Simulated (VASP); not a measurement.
Fe:

```xyz
1
Lattice="-1.4332 1.4332 1.4332 1.4332 -1.4332 1.4332 1.4332 1.4332 -1.4332" Properties=species:S:1:pos:R:3 pbc="T T T"
Fe    0.0000    0.0000    0.0000
```

| Property | Result |
| --- | --- |
| Program | VASP 6.6.1 |
| Task | relaxation of cell and atoms |
| Functional | r2SCAN |
| Potentials or basis | VASP PAW PBE potentials, release 64 (Fe) |
| Cutoff | 600 eV |
| k mesh | 15 × 15 × 15 |
| Occupations | fermi-dirac, width 0.1 eV |
| Spin | no spin polarisation |

At the start: pressure -30.3 GPa; volume 11.78 Å³/atom.

Where does the relaxation end?

Over 7 steps the energy falls by 171.9 meV/atom and the volume is 10.19 Å³/atom (-13.5 %); space group Im-3m (No. 229, to 0.05 Å).

The path:
```csv
step,energy change (eV),largest force (eV/Å),pressure (GPa),volume (Å³)
1,0.0000,0.0000,-30.27,11.78
2,0.2538,0.0000,90.24,8.38
3,-0.1714,0.0000,-2.09,10.27
4,-0.1718,0.0000,-0.54,10.21
5,-0.1718,0.0000,0.31,10.18
6,-0.1718,0.0000,-0.45,10.21
7,-0.1719,0.0000,0.05,10.19
```

Final structure:
```yaml
crystal:
  lattice:
    - [-1.36579, 1.36579, 1.36579]
    - [1.36579, -1.36579, 1.36579]
    - [1.36579, 1.36579, -1.36579]
  atoms:
    - { symbol: Fe, position: [0.00000, 0.00000, 0.00000] }
```

Caveat: the PAW data sets were made with another functional, which shifts forces and pressure a little; the volume moved by -13 % from the deposited cell, more than functionals usually miss; the run has no spin polarisation.

Timing: the r2SCAN cell relaxation behind this took 3 min on one MPI rank of AMD EPYC 9R45 (Zen 5). Launch command: `mpirun -np 1 vasp_std > vasp.out`. The host was shared, so the time is rough.
